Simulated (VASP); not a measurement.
# SiIr3Ru (P-6m2) in VASP: relaxation of cell and atoms with PBE

Aim: the relaxation of cell and atoms of SiIr3Ru with PBE.

Program: VASP 6.6.1. These are calculated values, not measurements. Logs are shortened: lines on timing, memory, paths and dates and some standing lists are left out, and cuts for length are marked.

## (1) The cell of the first run

Symmetry: P-6m2, No. 187, hexagonal system. The conventional cell has a = 4.038 Å, b = 4.038 Å, c = 5.497 Å, α = 90.00°, β = 90.00°, γ = 120.00°. Si (site symmetry -6m2) has 9 Ir at 2.33 to 2.76 Å within 3.1 Å. Within 3.7 Å of Ru (site symmetry -6m2) lie 8 Ir at 2.66 to 2.75 Å and 6 Si at 3.60 Å. Ir (site symmetry 3m) has 5 Ir at 2.55 to 2.94 Å and 3 Ru at 2.66 Å and 3 Si at 2.76 Å within 3.4 Å. Ir (site symmetry -6m2) has 3 Si at 2.33 Å and 2 Ru at 2.75 Å and 6 Ir at 2.76 Å within 3.1 Å.

The cell was generated, and may not be a known phase.

## (2) Relaxation of cell and atoms, PBE

Contents of INCAR:

```
SYSTEM = SiIr3Ru
ALGO     = Normal         ! electronic algorithm
EDIFF    = 1E-7           ! SCF threshold, eV
EDIFFG   = -0.01          ! ionic threshold
ENCUT    = 500            ! plane-wave cutoff, eV
GGA      = PE             ! functional
GGA_COMPAT= .False.      
IBRION   = 2              ! ionic algorithm
ISIF     = 3              ! what is computed and relaxed
ISMEAR   = 0              ! smearing method
LASPH    = .True.         ! aspherical terms in the spheres
LCHARG   = .False.        ! write CHGCAR
LREAL    = .False.        ! projectors in reciprocal space
LWAVE    = .False.        ! write WAVECAR
NELM     = 120            ! most SCF steps
NELMIN   = 4            
NSW      = 100            ! ionic steps
PREC     = Accurate       ! precision mode
SIGMA    = 0.1            ! smearing width, eV
```

Contents of KPOINTS:

```
k-points
0
Gamma
  12 12 8
  0 0 0
```

Contents of POSCAR:

```
SiIr3Ru
1.0
    4.0378685656      0.0000000000      0.0000000000
   -2.0189342828      3.4968967549      0.0000000000
    0.0000000000      0.0000000000      5.4972078725
Si Ru Ir
1 1 3
Direct
    0.0000000000      0.0000000000      0.5000000000
    0.3333333333      0.6666666667      0.0000000000
    0.6666666667      0.3333333333      0.7676527748
    0.6666666667      0.3333333333      0.2323472252
    0.3333333333      0.6666666667      0.5000000000
```

Potentials or basis: VASP PAW PBE potentials, release 64 (Si, Ru_pv, Ir).

Command:

```
$ cat potpaw_PBE.64/Si/POTCAR potpaw_PBE.64/Ru_pv/POTCAR potpaw_PBE.64/Ir/POTCAR > POTCAR
$ mpirun -np 1 vasp_std > vasp.out
```

OUTCAR:

```text
SYSTEM = SiIr3Ru
   EDIFF = 1E-7
   EDIFFG = -0.01
   ENCUT = 500
   GGA = PE
   IBRION = 2
   ISIF = 3
   ISMEAR = 0
   LASPH = .True.
   LREAL = .False.
   NELM = 120
   NELMIN = 4
   NSW = 100
   PREC = Accurate

 ion  position               nearest neighbor table
   1  0.000  0.000  0.500-   5 2.33   5 2.33   5 2.33   3 2.76   4 2.76   4 2.76   3 2.76   4 2.76
                             3 2.76
   2  0.333  0.667  0.000-   3 2.66   4 2.66   3 2.66   4 2.66   3 2.66   4 2.66   5 2.75   5 2.75

   3  0.667  0.333  0.768-   4 2.55   2 2.66   2 2.66   2 2.66   5 2.76   5 2.76   1 2.76   1 2.76
                             1 2.76   5 2.76   4 2.94
   4  0.667  0.333  0.232-   3 2.55   2 2.66   2 2.66   2 2.66   5 2.76   5 2.76   1 2.76   1 2.76
                             1 2.76   5 2.76   3 2.94
   5  0.333  0.667  0.500-   1 2.33   1 2.33   1 2.33   2 2.75   2 2.75   3 2.76   4 2.76   3 2.76
                             4 2.76   3 2.76   4 2.76

  LATTYP: Found a hexagonal cell.
 ALAT       =     4.0378685656
 C/A-ratio  =     1.3614132761

  Lattice vectors:

 A1 = (   4.0378685656,   0.0000000000,   0.0000000000)
 A2 = (  -2.0189342828,   3.4968967549,   0.0000000000)
 A3 = (   0.0000000000,   0.0000000000,   5.4972078725)

Analysis of symmetry for initial positions (statically):
=====================================================================
 Subroutine PRICEL returns:
 Original cell was already a primitive cell.

 Routine SETGRP: Setting up the symmetry group for a
 hexagonal supercell.

 Subroutine GETGRP returns: Found 12 space group operations
 (whereof 12 operations were pure point group operations)
 out of a pool of 24 trial point group operations.

The static configuration has the point symmetry D_3h.

Analysis of symmetry for dynamics (positions and initial velocities):
=====================================================================
 Subroutine PRICEL returns:
 Original cell was already a primitive cell.

 Routine SETGRP: Setting up the symmetry group for a
 hexagonal supercell.

 Subroutine GETGRP returns: Found 12 space group operations
 (whereof 12 operations were pure point group operations)
 out of a pool of 24 trial point group operations.

The dynamic configuration has the point symmetry D_3h.

 Subroutine INISYM returns: Found 12 space group operations
 (whereof 12 operations are pure point group operations),
 and found     1 'primitive' translations

----------------------------------------------------------------------------------------

                                     Primitive cell

  volume of cell :      77.6206

  direct lattice vectors                    reciprocal lattice vectors
     4.037868566  0.000000000  0.000000000     0.247655411  0.142983918  0.000000000
    -2.018934283  3.496896755  0.000000000     0.000000000  0.285967837  0.000000000
     0.000000000  0.000000000  5.497207872     0.000000000  0.000000000  0.181910530

  length of vectors
     4.037868566  4.037868566  5.497207872     0.285967837  0.285967837  0.181910530

  position of ions in fractional coordinates (direct lattice)
     0.000000000  0.000000000  0.500000000
     0.333333333  0.666666667  0.000000000
     0.666666667  0.333333333  0.767652775
     0.666666667  0.333333333  0.232347225
     0.333333333  0.666666667  0.500000000

  ion indices of the primitive-cell ions
   primitive index   ion index
                 1           1
                 2           2
                 3           3
                 4           4
                 5           5

----------------------------------------------------------------------------------------

 KPOINTS: k-points

Automatic generation of k-mesh.
 Grid dimensions read from file:
 generate k-points for:   12   12    8

 Generating k-lattice:

  Cartesian coordinates                     Fractional coordinates (reciprocal lattice)
     0.020637951  0.011915327  0.000000000     0.083333333 -0.000000000  0.000000000
     0.000000000  0.023830653  0.000000000     0.000000000  0.083333333  0.000000000
     0.000000000  0.000000000  0.022738816     0.000000000  0.000000000  0.125000000

  Length of vectors
     0.023830653  0.023830653  0.022738816

  Shift w.r.t. Gamma in fractional coordinates (k-lattice)
     0.000000000  0.000000000  0.000000000

 Subroutine IBZKPT returns following result:
 ===========================================

 Found     95 irreducible k-points:

 Following reciprocal coordinates:
            Coordinates               Weight
  0.000000  0.000000  0.000000      1.000000
  0.083333 -0.000000  0.000000      6.000000
  0.166667 -0.000000  0.000000      6.000000
  0.250000 -0.000000  0.000000      6.000000
  0.333333 -0.000000  0.000000      6.000000
  0.416667 -0.000000  0.000000      6.000000
[... 16 lines left out ...]
  0.250000 -0.000000  0.125000     12.000000
  0.333333 -0.000000  0.125000     12.000000
 [... further k-points ...]
   k-points           NKPTS =     95   k-points in BZ     NKDIM =     95   number of bands    NBANDS=     27
   number of dos      NEDOS =    301   number of ions     NIONS =      5
   total plane-waves  NPLWV =  36000
   dimension x,y,z NGX =    30 NGY =   30 NGZ =   40
   dimension x,y,z NGXF=    60 NGYF=   60 NGZF=   80
   ions per type =               1   1   3
   NGX,Y,Z   is equivalent  to a cutoff of  12.35, 12.35, 12.10 a.u.
   NGXF,Y,Z  is equivalent  to a cutoff of  24.70, 24.70, 24.19 a.u.
 SYSTEM =  SiIr3Ru
   PREC   = accura    normal or accurate (medium, high low for compatibility)
   ISTART =      0    job   : 0-new  1-cont  2-samecut
   ICHARG =      2    charge: 1-file 2-atom 10-const
   ISPIN  =      1    spin polarized calculation?
   LNONCOLLINEAR =      F non collinear calculations
   LSORBIT =      F    spin-orbit coupling
   LASPH  =      T    aspherical Exc in radial PAW
   ENCUT  =  500.0 eV  36.75 Ry    6.06 a.u.   7.36  7.36 10.02*2*pi/ulx,y,z
   NELM   =    120;   NELMIN=  4; NELMDL= -5     # of ELM steps
   EDIFF  = 0.1E-06   stopping-criterion for ELM
   LREAL  =      F    real-space projection
   EDIFFG = -.1E-01   stopping-criterion for IOM
   NSW    =    100    number of steps for IOM
   IBRION =      2    ionic relax: 0-MD 1-quasi-New 2-CG
   NFREE  =      1    steps in history (QN), initial steepest desc. (CG)
   ISIF   =      3    stress and relaxation
   ISYM   =      2    0-nonsym 1-usesym 2-fastsym
   POTIM  = 0.5000    time-step for ionic-motion
   TEBEG  =    0.0;   TEEND  =   0.0 temperature during run
   PSTRESS=    0.0 pullay stress
   NELECT =      45.0000    total number of electrons
   NUPDOWN=      -1.0000    fix difference up-down
   EMIN   =  10.00;   EMAX   =-10.00  energy-range for DOS
   EFERMI =   0.00;   METHOD = LEGACY
   ISMEAR =     0;   SIGMA  =   0.10  broadening in eV -4-tet -1-fermi 0-gaus
   EFERMI_NEDOS =   21; number of points for ismear=-14 and -15
   IALGO  =     38    algorithm
   IMIX   =      4    mixing-type and parameters
     AMIX     =   0.40;   BMIX     =  1.00
     AMIX_MAG =   1.60;   BMIX_MAG =  1.00
  volume/ion in A,a.u.               =      15.52       104.76
  Fermi-wavevector in a.u.,A,eV,Ry     =   1.365065  2.579599 25.353124  1.863402
  Thomas-Fermi vector in A             =   2.491326
   LORBIT       =      0    0 simple, 1 ext, 2 COOP (PROOUT), +10 PAW based schemes
   GGA     = PE    functional components
   LHFCALC =     F    Hartree Fock is set to
   AEXX    =    0.0000 exact exchange contribution
   IVDW    =     0    specifies the selected vdW correction
   LEPSILON=     F    determine dielectric tensor
   LRPA    =     F    only Hartree local field effects (RPA)
 conjugate gradient relaxation of ions
 non-spin polarized calculation
 Gauss-broadening in eV      SIGMA  =   0.10
  energy-cutoff  :      500.00
  volume of cell :       77.62
 maximum number of plane-waves:      2000
 NGX is ok and might be reduce to    30
   NGX = 15   NGY = 15   NGZ = 21

--------------------------------------- Ionic step        1  -------------------------------------------

 number of electron      44.9999995 magnetization

 Free energy of the ion-electron system (eV)
  ---------------------------------------------------
  ext. energy  EPLUGINS =         0.00000000
  ---------------------------------------------------
  free energy    TOTEN  =       -40.55861215 eV

  energy without entropy =      -40.53212671  energy(sigma->0) =      -40.54536943

------------------------ aborting loop because EDIFF is reached ----------------------------------------

  FORCE on cell =-STRESS in cart. coord.  units (eV):
  Direction    XX          YY          ZZ          XY          YZ          ZX
  --------------------------------------------------------------------------------------
  -------------------------------------------------------------------------------------
  Total        0.0796918      0.0796918      0.3667445     -0.0000000     -0.0000000      0.0000000
  in kB        1.6449289      1.6449289      7.5700197     -0.0000000     -0.0000000      0.0000000
  external PRESSURE =       3.6199591 kB  Pullay stress =       0.0000000 kB
[... 180 lines left out ...]
  energy  without entropy=      -40.5325825746  energy(sigma->0) =      -40.54573411

--------------------------------------- Ionic step        6  -------------------------------------------

 number of electron      44.9999994 magnetization

 Free energy of the ion-electron system (eV)
  ---------------------------------------------------
  ext. energy  EPLUGINS =         0.00000000
  ---------------------------------------------------
  free energy    TOTEN  =       -40.55891034 eV

  energy without entropy =      -40.53254449  energy(sigma->0) =      -40.54572742

 E-fermi :   9.2210     XC(G=0): -12.7212

 val. band max:        9.2146286926   @ k =   0.2500  -0.0000   0.2500
 cond. band min:       9.2255516181   @ k =   0.1667   0.0833   0.1250
 fundamental gap:      0.0109229255
 Fermi energy:         9.2209859753

 k-point     1 :       0.0000    0.0000    0.0000
  band No.  band energies     occupation
      1     -33.8134      2.00000
      2     -33.8134      2.00000
      3     -33.6791      2.00000
      4      -2.4584      2.00000
      5       2.4596      2.00000
      6       2.4596      2.00000
[... 709 lines left out ...]
     26      10.7194      0.00000
     27      11.3503      0.00000

 [... further k-points ...]

------------------------ aborting loop because EDIFF is reached ----------------------------------------

  FORCE on cell =-STRESS in cart. coord.  units (eV):
  Direction    XX          YY          ZZ          XY          YZ          ZX
  --------------------------------------------------------------------------------------
  -------------------------------------------------------------------------------------
  Total        0.0024031      0.0024031      0.0055558      0.0000000      0.0000000      0.0000000
  in kB        0.0495367      0.0495367      0.1145270      0.0000000      0.0000000      0.0000000
  external PRESSURE =       0.0712001 kB  Pullay stress =       0.0000000 kB
[... 20 lines left out ...]
  FREE ENERGIE OF THE ION-ELECTRON SYSTEM (eV)
  ---------------------------------------------------
  free  energy   TOTEN  =       -40.5589103406 eV

  energy  without entropy=      -40.5325444909  energy(sigma->0) =      -40.54572742

 reached required accuracy - stopping structural energy minimisation
```

Run time: 14 min. Hardware: 1 thread of AMD EPYC 9755, shared host; peak memory 0.3 GiB.

Results:

| Property | Result |
| --- | --- |
| Free energy | -40.5589 eV |
| Relaxed volume | 15.54 Å³/atom |
| Relaxed cell | a = 4.038 Å, b = 4.038 Å, c = 5.504 Å, α = 90.00°, β = 90.00°, γ = 120.00° |
| Space group after relaxing (to 0.1 Å) | P-6m2 (No. 187) |
| Energy gained by relaxing | 0.1 meV/atom |
| Ionic steps | 6 |
| Pressure after relaxing | 0.0 GPa |
| Largest force after relaxing | 0.004 eV/Å |
| Band gap on the k mesh | zero (an odd number of electrons rules out a gap without spin polarisation) |

Forces on the atoms (eV/Å):
```
Si   0.000  0.000  0.000
Ru   0.000  0.000  0.000
Ir   0.000  0.000  0.004
Ir   0.000  0.000 -0.004
Ir   0.000  0.000  0.000
```

Step by step:
```tsv
step	energy change (eV)	largest force (eV/Å)	pressure (GPa)	volume (Å³)
1	0.0000	0.0564	0.36	77.62
2	0.0009	0.0861	-0.96	78.02
3	-0.0003	0.0087	-0.07	77.75
4	-0.0003	0.0080	-0.08	77.75
5	-0.0003	0.0175	0.10	77.69
6	-0.0003	0.0045	0.01	77.72
```

Final structure:
```yaml
crystal:
  lattice:
    - [4.03786, 0.00000, 0.00000]
    - [-2.01893, 3.49689, 0.00000]
    - [0.00000, 0.00000, 5.50449]
  atoms:
    - { symbol: Si, position: [0.00000, 0.00000, 0.50000] }
    - { symbol: Ru, position: [0.33333, 0.66667, 0.00000] }
    - { symbol: Ir, position: [0.66667, 0.33333, 0.76745] }
    - { symbol: Ir, position: [0.66667, 0.33333, 0.23255] }
    - { symbol: Ir, position: [0.33333, 0.66667, 0.50000] }
```

Levels at points of the mesh, in eV from the Fermi level:
```csv
k point,band 21,band 22,band 23,band 24,band 25,band 26
"(0.00, 0.00, 0.00)",0.24,0.24,0.49,0.49,1.79,2.16
"(0.50, 0.00, 0.00)",-0.80,-0.74,-0.30,0.46,0.75,0.89
"(0.00, 0.00, 0.50)",-1.20,0.47,0.47,0.67,0.67,2.36
"(0.50, 0.00, 0.50)",-0.91,-0.79,-0.68,-0.17,0.03,0.40
```

Caveat: spin-orbit coupling is left out, which moves the levels of the heavy elements.
